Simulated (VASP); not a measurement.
# HgTe in VASP: single point with r2SCAN

Aim: the single point of HgTe with r2SCAN.

All numbers are computed with VASP 6.6.1; they aren't measurements. Logs are shortened: lines on timing, memory, paths and dates and some standing lists are left out, and cuts for length are marked.

## (1) The cell of the first run

The cell holds a slab with vacuum, 4 atoms: a = 4.546 Å, b = 4.546 Å, c = 18.640 Å, α = 90.00°, β = 90.00°, γ = 60.00°.

## (2) Single point, r2SCAN

File POSCAR:

```
HgTe
1.0
    4.5459894962      0.0000000000      0.0000000000
    2.2729947481      3.9369423891      0.0000000000
    0.0000000000      0.0000000000     18.6397311008
Hg Te
2 2
Direct
    0.0000000000      0.0000000000      0.3755418982
    0.3333333333      0.3333333333      0.5746748611
    0.3333333333      0.3333333333      0.4253251389
    0.6666666667      0.6666666667      0.6244581018
```

File INCAR.step1:

```
SYSTEM = HgTe
PREC = Accurate ; ENCUT = 440
ISMEAR = 0 ; SIGMA = 0.3
LREAL = .FALSE. ; LASPH = .TRUE.
NELM = 120 ; LDIPOL = .TRUE.
IDIPOL = 3 ; DIPOL = 0.5 0.5 0.500
NBANDS = 26 ; GGA = PE
ALGO = Normal ; EDIFF = 1E-5
LWAVE = .TRUE. ; LCHARG = .FALSE.
GGA_COMPAT = .FALSE. ; NELMDL = -8
```

File INCAR.step2:

```
SYSTEM = HgTe
PREC = Accurate ; ENCUT = 440
EDIFF = 1E-6 ; ISMEAR = 0
SIGMA = 0.3 ; LREAL = .FALSE.
LASPH = .TRUE. ; NELM = 120
ALGO = Normal ; ISIF = 2
LWAVE = .FALSE. ; LCHARG = .TRUE.
LDIPOL = .TRUE. ; IDIPOL = 3
DIPOL = 0.5 0.5 0.500 ; METAGGA = R2SCAN
LMIXTAU = .TRUE. ; LELF = .TRUE.
LVHAR = .TRUE. ; LVACPOTAV = .TRUE.
NBANDS = 26 ; ISTART = 1
GGA_COMPAT = .FALSE.
```

File KPOINTS:

```
regular mesh
0
G
  4 4 1
  0 0 0
```

Potentials or basis: VASP PAW PBE potentials, release 64 (Hg, Te).

Command:

```sh
$ cat potpaw_PBE.64/Hg/POTCAR potpaw_PBE.64/Te/POTCAR > POTCAR
$ cp INCAR.step1 INCAR
$ mpirun -np 1 vasp_std > vasp.out
$ cp INCAR.step2 INCAR
$ mpirun -np 1 vasp_std > vasp.out
```

OUTCAR:

```text
SYSTEM = HgTe
   PREC = Accurate
   ENCUT = 440
   EDIFF = 1E-6
   ISMEAR = 0
   LREAL = .FALSE.
   LASPH = .TRUE.
   NELM = 120
   ISIF = 2
   METAGGA = R2SCAN
   ISTART = 1

 ion  position               nearest neighbor table
   1  0.000  0.000  0.376-   3 2.78   3 2.78   3 2.78
   2  0.333  0.333  0.575-   4 2.78   4 2.78   4 2.78   3 2.78
   3  0.333  0.333  0.425-   1 2.78   1 2.78   1 2.78   2 2.78
   4  0.667  0.667  0.624-   2 2.78   2 2.78   2 2.78

  LATTYP: Found a hexagonal cell.
 ALAT       =     4.5459894962
 C/A-ratio  =     4.1002582862

  Lattice vectors:

 A1 = (  -2.2729947481,  -3.9369423891,   0.0000000000)
 A2 = (   4.5459894962,   0.0000000000,   0.0000000000)
 A3 = (   0.0000000000,   0.0000000000,  18.6397311008)

Analysis of symmetry for initial positions (statically):
=====================================================================
 Subroutine PRICEL returns:
 Original cell was already a primitive cell.

 Routine SETGRP: Setting up the symmetry group for a
 hexagonal supercell.

 Subroutine GETGRP returns: Found  6 space group operations
 (whereof  6 operations were pure point group operations)
 out of a pool of 24 trial point group operations.

The static configuration has the point symmetry C_3v.

Analysis of symmetry for dynamics (positions and initial velocities):
=====================================================================
 Subroutine PRICEL returns:
 Original cell was already a primitive cell.

 Routine SETGRP: Setting up the symmetry group for a
 hexagonal supercell.

 Subroutine GETGRP returns: Found  6 space group operations
 (whereof  6 operations were pure point group operations)
 out of a pool of 24 trial point group operations.

The dynamic configuration has the point symmetry C_3v.

 Subroutine INISYM returns: Found  6 space group operations
 (whereof  6 operations are pure point group operations),
 and found     1 'primitive' translations

----------------------------------------------------------------------------------------

                                     Primitive cell

  volume of cell :     333.6008

  direct lattice vectors                    reciprocal lattice vectors
     4.545989496  0.000000000  0.000000000     0.219974111 -0.127002112  0.000000000
     2.272994748  3.936942389  0.000000000     0.000000000  0.254004225  0.000000000
     0.000000000  0.000000000 18.639731101     0.000000000  0.000000000  0.053648843

  length of vectors
     4.545989496  4.545989496 18.639731101     0.254004225  0.254004225  0.053648843

  position of ions in fractional coordinates (direct lattice)
     0.000000000  0.000000000  0.375541898
     0.333333333  0.333333333  0.574674861
     0.333333333  0.333333333  0.425325139
     0.666666667  0.666666667  0.624458102

  ion indices of the primitive-cell ions
   primitive index   ion index
                 1           1
                 2           2
                 3           3
                 4           4

----------------------------------------------------------------------------------------

 KPOINTS: regular mesh

Automatic generation of k-mesh.
 Grid dimensions read from file:
 generate k-points for:    4    4    1

 Generating k-lattice:

  Cartesian coordinates                     Fractional coordinates (reciprocal lattice)
     0.054993528 -0.031750528  0.000000000     0.250000000  0.000000000  0.000000000
     0.000000000  0.063501056  0.000000000     0.000000000  0.250000000  0.000000000
     0.000000000  0.000000000  0.053648843     0.000000000  0.000000000  1.000000000

  Length of vectors
     0.063501056  0.063501056  0.053648843

  Shift w.r.t. Gamma in fractional coordinates (k-lattice)
     0.000000000  0.000000000  0.000000000

 Subroutine IBZKPT returns following result:
 ===========================================

 Found      4 irreducible k-points:

 Following reciprocal coordinates:
            Coordinates               Weight
  0.000000  0.000000  0.000000      1.000000
  0.250000 -0.000000  0.000000      6.000000
  0.500000 -0.000000  0.000000      3.000000
  0.500000  0.250000  0.000000      6.000000
   k-points           NKPTS =      4   k-points in BZ     NKDIM =      4   number of bands    NBANDS=     26
   number of dos      NEDOS =    301   number of ions     NIONS =      4
   total plane-waves  NPLWV = 131072
   dimension x,y,z NGX =    32 NGY =   32 NGZ =  128
   dimension x,y,z NGXF=    64 NGYF=   64 NGZF=  256
   ions per type =               2   2
   NGX,Y,Z   is equivalent  to a cutoff of  11.70, 11.70, 11.42 a.u.
   NGXF,Y,Z  is equivalent  to a cutoff of  23.40, 23.40, 22.83 a.u.
 SYSTEM =  HgTe
   PREC   = accura    normal or accurate (medium, high low for compatibility)
   ISTART =      1    job   : 0-new  1-cont  2-samecut
   ICHARG =      0    charge: 1-file 2-atom 10-const
   ISPIN  =      1    spin polarized calculation?
   LNONCOLLINEAR =      F non collinear calculations
   LSORBIT =      F    spin-orbit coupling
   LASPH  =      T    aspherical Exc in radial PAW
   ENCUT  =  440.0 eV  32.34 Ry    5.69 a.u.   7.78  7.78 31.88*2*pi/ulx,y,z
   NELM   =    120;   NELMIN=  2; NELMDL=  0     # of ELM steps
   EDIFF  = 0.1E-05   stopping-criterion for ELM
   LREAL  =      F    real-space projection
   EDIFFG = 0.1E-04   stopping-criterion for IOM
   NSW    =      0    number of steps for IOM
   IBRION =     -1    ionic relax: 0-MD 1-quasi-New 2-CG
   NFREE  =      0    steps in history (QN), initial steepest desc. (CG)
   ISIF   =      2    stress and relaxation
   ISYM   =      2    0-nonsym 1-usesym 2-fastsym
   POTIM  = 0.5000    time-step for ionic-motion
   TEBEG  =    0.0;   TEEND  =   0.0 temperature during run
   PSTRESS=    0.0 pullay stress
   NELECT =      36.0000    total number of electrons
   NUPDOWN=      -1.0000    fix difference up-down
   EMIN   =  10.00;   EMAX   =-10.00  energy-range for DOS
   EFERMI =   0.00;   METHOD = LEGACY
   ISMEAR =     0;   SIGMA  =   0.30  broadening in eV -4-tet -1-fermi 0-gaus
   EFERMI_NEDOS =   21; number of points for ismear=-14 and -15
   IALGO  =     38    algorithm
   IMIX   =      4    mixing-type and parameters
     AMIX     =   0.40;   BMIX     =  1.00
     AMIX_MAG =   1.60;   BMIX_MAG =  1.00
  volume/ion in A,a.u.               =      83.40       562.81
  Fermi-wavevector in a.u.,A,eV,Ry     =   0.779411  1.472874  8.265291  0.607482
  Thomas-Fermi vector in A             =   1.882510
   LORBIT       =      0    0 simple, 1 ext, 2 COOP (PROOUT), +10 PAW based schemes
   METAGGA = R2SCAN    functional components
   LHFCALC =     F    Hartree Fock is set to
   AEXX    =    0.0000 exact exchange contribution
   IVDW    =     0    specifies the selected vdW correction
   LEPSILON=     F    determine dielectric tensor
   LRPA    =     F    only Hartree local field effects (RPA)
 non-spin polarized calculation
 Gauss-broadening in eV      SIGMA  =   0.30
  energy-cutoff  :      440.00
  volume of cell :      333.60
 maximum number of plane-waves:      6998
 NGX is ok and might be reduce to    32

 number of electron      35.9999995 magnetization

 dipolmoment           0.000000      0.000000      0.189321 electrons x Angstroem

 Free energy of the ion-electron system (eV)
  ---------------------------------------------------
  ext. energy  EPLUGINS =         0.00000000
  ---------------------------------------------------
  free energy    TOTEN  =      -149.28106038 eV

  energy without entropy =     -149.23642834  energy(sigma->0) =     -149.25874436

 E-fermi :  -1.3017     XC(G=0):  -4.2234

 val. band max:       -1.4118576246   @ k =   0.0000   0.0000   0.0000
 cond. band min:      -1.2019897320   @ k =   0.0000   0.0000   0.0000
 fundamental gap:      0.2098678926
 Fermi energy:        -1.3017142180

 k-point     1 :       0.0000    0.0000    0.0000
  band No.  band energies     occupation
      1     -14.2912      2.00000
      2     -12.9462      2.00000
      3      -9.6546      2.00000
      4      -9.6546      2.00000
      5      -9.3422      2.00000
      6      -9.1071      2.00000
      7      -9.1071      2.00000
      8      -8.9021      2.00000
      9      -8.9021      2.00000
     10      -8.6200      2.00000
     11      -8.4591      2.00000
     12      -8.4591      2.00000
     13      -6.2014      2.00000
     14      -3.5844      2.00000
     15      -2.6276      2.00000
     16      -2.6276      2.00000
     17      -1.4119      1.39640
     18      -1.4119      1.39639
     19      -1.2020      0.63828
     20      -0.3528      0.00001
     21       0.9634      0.00000
     22       2.7664      0.00000
     23       3.0714      0.00000
     24       3.0714      0.00000
     25       3.8763      0.00000
     26       4.0055      0.00000

 k-point     2 :       0.2500   -0.0000    0.0000
  band No.  band energies     occupation
      1     -14.0774      2.00000
      2     -12.7256      2.00000
      3      -9.5533      2.00000
      4      -9.5490      2.00000
      5      -9.2888      2.00000
      6      -9.1020      2.00000
      7      -9.0964      2.00000
      8      -8.8263      2.00000
      9      -8.8155      2.00000
     10      -8.5673      2.00000
     11      -8.4425      2.00000
     12      -8.4260      2.00000
     13      -6.3808      2.00000
     14      -5.1958      2.00000
     15      -3.8196      2.00000
     16      -3.3173      2.00000
     17      -2.5131      2.00000
     18      -2.0959      1.99982
     19      -0.8045      0.01908
     20       0.9558      0.00000
     21       1.4587      0.00000
     22       2.6821      0.00000
     23       3.3744      0.00000
     24       3.6161      0.00000
     25       4.0254      0.00000
     26       4.4608      0.00000

 k-point     3 :       0.5000   -0.0000    0.0000
  band No.  band energies     occupation
      1     -13.8472      2.00000
      2     -12.4913      2.00000
      3      -9.4592      2.00000
      4      -9.4198      2.00000
      5      -9.1231      2.00000
      6      -9.0773      2.00000
      7      -9.0420      2.00000
      8      -8.7452      2.00000
      9      -8.6559      2.00000
     10      -8.4363      2.00000
     11      -8.3975      2.00000
     12      -8.1105      2.00000
     13      -7.3353      2.00000
     14      -6.8264      2.00000
     15      -4.0250      2.00000
     16      -3.8896      2.00000
     17      -2.7155      2.00000
     18      -2.6638      2.00000
     19      -0.9812      0.13076
     20       0.8956      0.00000
     21       1.0943      0.00000
     22       2.6824      0.00000
     23       3.8104      0.00000
     24       4.4385      0.00000
     25       4.6981      0.00000
     26       5.1818      0.00000

 k-point     4 :       0.5000    0.2500    0.0000
  band No.  band energies     occupation
      1     -13.8492      2.00000
      2     -12.4929      2.00000
      3      -9.4765      2.00000
      4      -9.2923      2.00000
      5      -9.2678      2.00000
      6      -9.0964      2.00000
      7      -9.0194      2.00000
      8      -8.7913      2.00000
      9      -8.5888      2.00000
     10      -8.5150      2.00000
     11      -8.4281      2.00000
     12      -8.0771      2.00000
     13      -7.2011      2.00000
     14      -6.4832      2.00000
     15      -4.5573      2.00000
     16      -3.8549      2.00000
     17      -3.5933      2.00000
     18      -2.3639      2.00000
     19      -0.7592      0.01055
     20       1.5235      0.00000
     21       2.4921      0.00000
     22       3.0868      0.00000
     23       3.5236      0.00000
     24       4.1645      0.00000
     25       4.3252      0.00000
     26       4.7212      0.00000

------------------------ aborting loop because EDIFF is reached ----------------------------------------

  FORCE on cell =-STRESS in cart. coord.  units (eV):
  Direction    XX          YY          ZZ          XY          YZ          ZX
  --------------------------------------------------------------------------------------
  -------------------------------------------------------------------------------------
  Total        1.7999252      1.7999252      1.8742939      0.0000000     -0.0000000      0.0000000
  in kB        8.6444610      8.6444610      9.0016297      0.0000000     -0.0000000      0.0000000
  external PRESSURE =       8.7635172 kB  Pullay stress =       0.0000000 kB

 VOLUME and BASIS-vectors are now :
 -----------------------------------------------------------------------------
  energy-cutoff  :      440.00
  volume of cell :      333.60
      direct lattice vectors                 reciprocal lattice vectors
     4.545989496  0.000000000  0.000000000     0.219974111 -0.127002112  0.000000000
     2.272994748  3.936942389  0.000000000     0.000000000  0.254004225  0.000000000
     0.000000000  0.000000000 18.639731101     0.000000000  0.000000000  0.053648843

 POSITION                                       TOTAL-FORCE (eV/Angst)
 -----------------------------------------------------------------------------------
      0.00000      0.00000      7.00000        -0.000000      0.000000      0.388449
      2.27299      1.31231     10.71178         0.000000     -0.000000      0.684490
      2.27299      1.31231      7.92795         0.000000      0.000000     -1.160094
      4.54599      2.62463     11.63973        -0.000000      0.000000      0.087156
 -----------------------------------------------------------------------------------
    total drift:                                0.000000      0.000000     -0.000246

  FREE ENERGIE OF THE ION-ELECTRON SYSTEM (eV)
  ---------------------------------------------------
  free  energy   TOTEN  =      -149.2810603771 eV

  energy  without entropy=     -149.2364283367  energy(sigma->0) =     -149.25874436

 vacuum level on the upper side and lower side of the slab         4.030         2.115
```

It took 3.2 min on 1 thread of Intel Xeon 8481C, shared host; peak memory 0.37 GiB.

What came out:

* Free energy: -149.2811 eV
* Largest force: 1.160 eV/Å
* Band gap on the k mesh: 0.21 eV

Forces in eV/Å, atoms in the order of the input:
```
Hg   0.000  0.000  0.388
Hg   0.000  0.000  0.684
Te   0.000  0.000 -1.160
Te   0.000  0.000  0.087
```

Levels at points of the mesh, in eV from the valence-band top:
```csv
k point,band 14,band 15,band 16,band 17,band 18,band 19,band 20,band 21,band 22,band 23
"(0.00, 0.00, 0.00)",-2.17,-1.22,-1.22,0.00,0.00,0.21,1.06,2.38,4.18,4.48
"(0.50, 0.00, 0.00)",-5.41,-2.61,-2.48,-1.30,-1.25,0.43,2.31,2.51,4.09,5.22
```

Caveat: so wide a smearing shifts energies and pressures; the PAW data sets were made with another functional, which shifts forces and pressure a little; spin-orbit coupling is left out, which moves the levels of the heavy elements.
